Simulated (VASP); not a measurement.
# Ag (Fm-3m) in VASP: single point with PBEsol

Aim: the single point of Ag with PBEsol.

Everything below comes from runs of VASP 6.6.1. Logs are shortened: lines on timing, memory, paths and dates and some standing lists are left out, and cuts for length are marked.

### 1 The cell of the first run

Symmetry: Fm-3m, No. 225, cubic system. The conventional cell has a = 4.085 Å, b = 4.085 Å, c = 4.085 Å, α = 90.00°, β = 90.00°, γ = 90.00°. Ag (site symmetry m-3m) has 12 Ag at 2.89 Å within 3.8 Å.

### 2 Single point, PBEsol

Contents of INCAR:

```
ALGO = Normal
EDIFF = 1E-6
ENCUT = 500
GGA = PS
GGA_COMPAT = F
ISIF = 2
ISMEAR = 1
LASPH = T
LCHARG = T
LELF = T
LREAL = F
LVHAR = T
LWAVE = F
NBANDS = 12
NELM = 120
PREC = Accurate
SIGMA = 0.1
```

Contents of KPOINTS:

```
k-points
0
Gamma
  9 9 9
```

Contents of POSCAR:

```
Ag
1.0
    0.0000000000      2.0427500000      2.0427500000
    2.0427500000      0.0000000000      2.0427500000
    2.0427500000      2.0427500000      0.0000000000
Ag
1
Direct
    0.0000000000      0.0000000000      0.0000000000
```

Potentials or basis: VASP PAW PBE potentials, release 64 (Ag).

Command:

```bash
cat potpaw_PBE.64/Ag/POTCAR > POTCAR
mpirun -np 1 vasp_std > vasp.out
```

OUTCAR:

```text
EDIFF = 1E-6
   ENCUT = 500
   GGA = PS
   ISIF = 2
   ISMEAR = 1
   LASPH = T
   LREAL = F
   NELM = 120
   PREC = Accurate

 ion  position               nearest neighbor table
   1  0.000  0.000  0.000-

  LATTYP: Found a face centered cubic cell.
 ALAT       =     4.0855000000

  Lattice vectors:

 A1 = (   0.0000000000,   2.0427500000,   2.0427500000)
 A2 = (   2.0427500000,   0.0000000000,   2.0427500000)
 A3 = (   2.0427500000,   2.0427500000,   0.0000000000)

Analysis of symmetry for initial positions (statically):
=====================================================================
 Subroutine PRICEL returns:
 Original cell was already a primitive cell.

 Routine SETGRP: Setting up the symmetry group for a
 face centered cubic supercell.

 Subroutine GETGRP returns: Found 48 space group operations
 (whereof 48 operations were pure point group operations)
 out of a pool of 48 trial point group operations.

The static configuration has the point symmetry O_h .

Analysis of symmetry for dynamics (positions and initial velocities):
=====================================================================
 Subroutine PRICEL returns:
 Original cell was already a primitive cell.

 Routine SETGRP: Setting up the symmetry group for a
 face centered cubic supercell.

 Subroutine GETGRP returns: Found 48 space group operations
 (whereof 48 operations were pure point group operations)
 out of a pool of 48 trial point group operations.

The dynamic configuration has the point symmetry O_h .

 Subroutine INISYM returns: Found 48 space group operations
 (whereof 48 operations are pure point group operations),
 and found     1 'primitive' translations

----------------------------------------------------------------------------------------

                                     Primitive cell

  volume of cell :      17.0481

  direct lattice vectors                    reciprocal lattice vectors
     0.000000000  2.042750000  2.042750000    -0.244768082  0.244768082  0.244768082
     2.042750000  0.000000000  2.042750000     0.244768082 -0.244768082  0.244768082
     2.042750000  2.042750000  0.000000000     0.244768082  0.244768082 -0.244768082

  length of vectors
     2.888884755  2.888884755  2.888884755     0.423950755  0.423950755  0.423950755

  position of ions in fractional coordinates (direct lattice)
     0.000000000  0.000000000  0.000000000

  ion indices of the primitive-cell ions
   primitive index   ion index
                 1           1

----------------------------------------------------------------------------------------

 KPOINTS: k-points

Automatic generation of k-mesh.
 Grid dimensions read from file:
 generate k-points for:    9    9    9

 Generating k-lattice:

  Cartesian coordinates                     Fractional coordinates (reciprocal lattice)
    -0.027196454  0.027196454  0.027196454     0.111111111  0.000000000  0.000000000
     0.027196454 -0.027196454  0.027196454     0.000000000  0.111111111  0.000000000
     0.027196454  0.027196454 -0.027196454     0.000000000  0.000000000  0.111111111

  Length of vectors
     0.047105639  0.047105639  0.047105639

  Shift w.r.t. Gamma in fractional coordinates (k-lattice)
     0.000000000  0.000000000  0.000000000

 Subroutine IBZKPT returns following result:
 ===========================================

 Found     35 irreducible k-points:

 Following reciprocal coordinates:
            Coordinates               Weight
  0.000000  0.000000  0.000000      1.000000
  0.111111  0.000000  0.000000      8.000000
  0.222222  0.000000  0.000000      8.000000
  0.333333  0.000000  0.000000      8.000000
  0.444444  0.000000  0.000000      8.000000
  0.111111  0.111111  0.000000      6.000000
[... 16 lines left out ...]
 -0.333333  0.333333  0.000000     12.000000
  0.444444  0.444444  0.000000      6.000000
 [... further k-points ...]
   k-points           NKPTS =     35   k-points in BZ     NKDIM =     35   number of bands    NBANDS=     12
   number of dos      NEDOS =    301   number of ions     NIONS =      1
   total plane-waves  NPLWV =  13824
   dimension x,y,z NGX =    24 NGY =   24 NGZ =   24
   dimension x,y,z NGXF=    48 NGYF=   48 NGZF=   48
   ions per type =               1
   NGX,Y,Z   is equivalent  to a cutoff of  13.81, 13.81, 13.81 a.u.
   NGXF,Y,Z  is equivalent  to a cutoff of  27.62, 27.62, 27.62 a.u.
 SYSTEM =  unknown system
   PREC   = accura    normal or accurate (medium, high low for compatibility)
   ISTART =      0    job   : 0-new  1-cont  2-samecut
   ICHARG =      2    charge: 1-file 2-atom 10-const
   ISPIN  =      1    spin polarized calculation?
   LNONCOLLINEAR =      F non collinear calculations
   LSORBIT =      F    spin-orbit coupling
   LASPH  =      T    aspherical Exc in radial PAW
   ENCUT  =  500.0 eV  36.75 Ry    6.06 a.u.   5.27  5.27  5.27*2*pi/ulx,y,z
   NELM   =    120;   NELMIN=  2; NELMDL= -5     # of ELM steps
   EDIFF  = 0.1E-05   stopping-criterion for ELM
   LREAL  =      F    real-space projection
   EDIFFG = 0.1E-04   stopping-criterion for IOM
   NSW    =      0    number of steps for IOM
   IBRION =     -1    ionic relax: 0-MD 1-quasi-New 2-CG
   NFREE  =      0    steps in history (QN), initial steepest desc. (CG)
   ISIF   =      2    stress and relaxation
   ISYM   =      2    0-nonsym 1-usesym 2-fastsym
   POTIM  = 0.5000    time-step for ionic-motion
   TEBEG  =    0.0;   TEEND  =   0.0 temperature during run
   PSTRESS=    0.0 pullay stress
   NELECT =      11.0000    total number of electrons
   NUPDOWN=      -1.0000    fix difference up-down
   EMIN   =  10.00;   EMAX   =-10.00  energy-range for DOS
   EFERMI =   0.00;   METHOD = LEGACY
   ISMEAR =     1;   SIGMA  =   0.10  broadening in eV -4-tet -1-fermi 0-gaus
   EFERMI_NEDOS =   21; number of points for ismear=-14 and -15
   IALGO  =     38    algorithm
   IMIX   =      4    mixing-type and parameters
     AMIX     =   0.40;   BMIX     =  1.00
     AMIX_MAG =   1.60;   BMIX_MAG =  1.00
  volume/ion in A,a.u.               =      17.05       115.05
  Fermi-wavevector in a.u.,A,eV,Ry     =   1.414644  2.673290 27.228221  2.001218
  Thomas-Fermi vector in A             =   2.536165
   LORBIT       =      0    0 simple, 1 ext, 2 COOP (PROOUT), +10 PAW based schemes
   GGA     = PS    functional components
   LHFCALC =     F    Hartree Fock is set to
   AEXX    =    0.0000 exact exchange contribution
   IVDW    =     0    specifies the selected vdW correction
   LEPSILON=     F    determine dielectric tensor
   LRPA    =     F    only Hartree local field effects (RPA)
 non-spin polarized calculation
 Methfessel and Paxton  Order N= 1 SIGMA  =   0.10
  energy-cutoff  :      500.00
  volume of cell :       17.05
 maximum number of plane-waves:       448
 NGX is ok and might be reduce to    24

 number of electron      10.9999999 magnetization

 Free energy of the ion-electron system (eV)
  ---------------------------------------------------
  ext. energy  EPLUGINS =         0.00000000
  ---------------------------------------------------
  free energy    TOTEN  =        -3.32433157 eV

  energy without entropy =       -3.32424734  energy(sigma->0) =       -3.32430349

 E-fermi :   8.5817     XC(G=0): -12.4126

 val. band max:        8.1152872444   @ k =   0.4444   0.3333   0.0000
 cond. band min:       8.6452566986   @ k =  -0.4444   0.1111   0.0000
 fundamental gap:      0.5299694542
 Fermi energy:         8.5816625367

 k-point     1 :       0.0000    0.0000    0.0000
  band No.  band energies     occupation
      1       0.4025      2.00000
      2       3.4617      2.00000
      3       3.4617      2.00000
      4       3.4617      2.00000
      5       4.5076      2.00000
      6       4.5076      2.00000
      7      24.2209      0.00000
      8      27.7919      0.00000
      9      27.7919      0.00000
     10      27.7919      0.00000
     11      32.6134      0.00000
     12      33.7376      0.00000

 k-point     2 :       0.1111    0.0000    0.0000
  band No.  band energies     occupation
      1       0.7795      2.00000
      2       3.3845      2.00000
      3       3.5596      2.00000
      4       3.5596      2.00000
      5       4.4759      2.00000
      6       4.4759      2.00000
      7      23.9996      0.00000
      8      25.5482      0.00000
      9      27.9311      0.00000
     10      27.9311      0.00000
     11      31.8763      0.00000
     12      33.2193      0.00000

 k-point     3 :       0.2222    0.0000    0.0000
  band No.  band energies     occupation
      1       1.6444      2.00000
      2       3.4791      2.00000
      3       3.6725      2.00000
      4       3.6725      2.00000
      5       4.5579      2.00000
      6       4.5579      2.00000
      7      20.4121      0.00000
      8      24.9612      0.00000
      9      27.9573      0.00000
     10      27.9573      0.00000
     11      30.9407      0.00000
     12      31.7920      0.00000
[... 286 lines left out ...]
 k-point    23 :      -0.3333    0.3333    0.0000
  band No.  band energies     occupation
      1       2.4885      2.00000
      2       3.0724      2.00000
      3       3.6887      2.00000
      4       4.4612      2.00000
      5       5.0244      2.00000
      6      11.3440      0.00000
      7      14.0205      0.00000
      8      15.7197      0.00000
      9      22.4033      0.00000
     10      24.9212      0.00000
     11      34.6403      0.00000
     12      34.7263      0.00000

 k-point    24 :       0.4444    0.4444    0.0000
  band No.  band energies     occupation
      1       1.8586      2.00000
      2       1.9924      2.00000
      3       5.2523      2.00000
      4       5.4317      2.00000
      5       5.4317      2.00000
      6       8.9956     -0.00000
      7      15.9255      0.00000
      8      19.0676      0.00000
      9      19.0676      0.00000
     10      25.3681      0.00000
     11      25.4301      0.00000
     12      37.9315      0.00000

 [... further k-points ...]

------------------------ aborting loop because EDIFF is reached ----------------------------------------

  FORCE on cell =-STRESS in cart. coord.  units (eV):
  Direction    XX          YY          ZZ          XY          YZ          ZX
  --------------------------------------------------------------------------------------
  -------------------------------------------------------------------------------------
  Total       -0.3115762     -0.3115762     -0.3115762      0.0000000      0.0000000      0.0000000
  in kB      -29.2818950    -29.2818950    -29.2818950      0.0000000      0.0000000      0.0000000
  external PRESSURE =     -29.2818950 kB  Pullay stress =       0.0000000 kB

 VOLUME and BASIS-vectors are now :
 -----------------------------------------------------------------------------
  energy-cutoff  :      500.00
  volume of cell :       17.05
      direct lattice vectors                 reciprocal lattice vectors
     0.000000000  2.042750000  2.042750000    -0.244768082  0.244768082  0.244768082
     2.042750000  0.000000000  2.042750000     0.244768082 -0.244768082  0.244768082
     2.042750000  2.042750000  0.000000000     0.244768082  0.244768082 -0.244768082

 POSITION                                       TOTAL-FORCE (eV/Angst)
 -----------------------------------------------------------------------------------
      0.00000      0.00000      0.00000         0.000000      0.000000      0.000000
 -----------------------------------------------------------------------------------
    total drift:                                0.000000      0.000000     -0.000000

  FREE ENERGIE OF THE ION-ELECTRON SYSTEM (eV)
  ---------------------------------------------------
  free  energy   TOTEN  =        -3.3243315678 eV

  energy  without entropy=       -3.3242473356  energy(sigma->0) =       -3.32430349
```

It took 5.6 s on 1 thread of Intel Xeon 8481C, shared host; peak memory 0.14 GiB.

What came out:

```
Free energy            : -3.3243 eV
Pressure               : -2.9 GPa
Band gap on the k mesh : zero (an odd number of electrons rules out a gap without spin polarisation)
```

Caveat: the PAW data sets were made with another functional, which shifts forces and pressure a little.

The gap in the log of VASP goes by the Fermi energy; the results here count the filled bands.